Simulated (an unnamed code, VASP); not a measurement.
# One calculation of TaN, two programs

```
Ta N
1.0
     2.93800    0.00000    0.00000
    -1.46900    2.54438    0.00000
     0.00000    0.00000    2.96949
Ta N
1 1
Direct
  0.33333 0.66667 0.50000
  0.00000 0.00000 0.00000
```

Change from the starting cell: z stretched by +3 %, ions relaxed.

Alike in both runs: functional PBE; k mesh 18 × 18 × 16; occupations fermi-dirac, width 0.05 eV; collinear spin.

The unnamed code relaxed the structure, and its values are those at the end. VASP's run is a single point on that final structure, the one shown.

|  | VASP | unnamed code |
| --- | --- | --- |
| version | VASP 6.6.1 | unnamed code |
| potentials or method | VASP PAW PBE potentials, release 64 (Ta_pv, N) | plane-wave PAW, scalar-relativistic |
| plane-wave cutoff (eV) | 520 | 420 |
| valence electrons in the cell | 16 | 18 |

The unnamed code gave:

- pressure (GPa): -5.8
- net moment per atom (μB): 0.00

Task: What did VASP give for the same quantities?

Result: Pressure (GPa): -5.2; net moment per atom (μB): 0.00.

The functional is the same, so the differences come from potentials, cutoffs and numerics. VASP's potentials hold 16 valence electrons a cell and the unnamed code's 18, so a difference there can come from the potentials and not from the codes. The unnamed code's warnings: seeded moment not kept, stress scf threshold loose.

Spin-orbit coupling is off throughout.

Time and hardware:

|  | unnamed code | VASP |
| --- | --- | --- |
| wall time | 25 s | not given |
| run on | 1 thread | 1 core |
| processor | Intel Xeon 6975P-C (Granite Rapids) | Intel Xeon 8259CL |
| launch command | `dft run input.yaml --threads 1 --pin off --max-ram 3072MiB --backend cpu --events-out ev --progress --plain --runs-dir out` | `mpirun -np 1 vasp_std > vasp.out` |

Each run was timed once on a shared host, so it is rough. The unnamed code's time covers its whole relaxation. The unnamed code was a development build. These times show the scale of the cost.
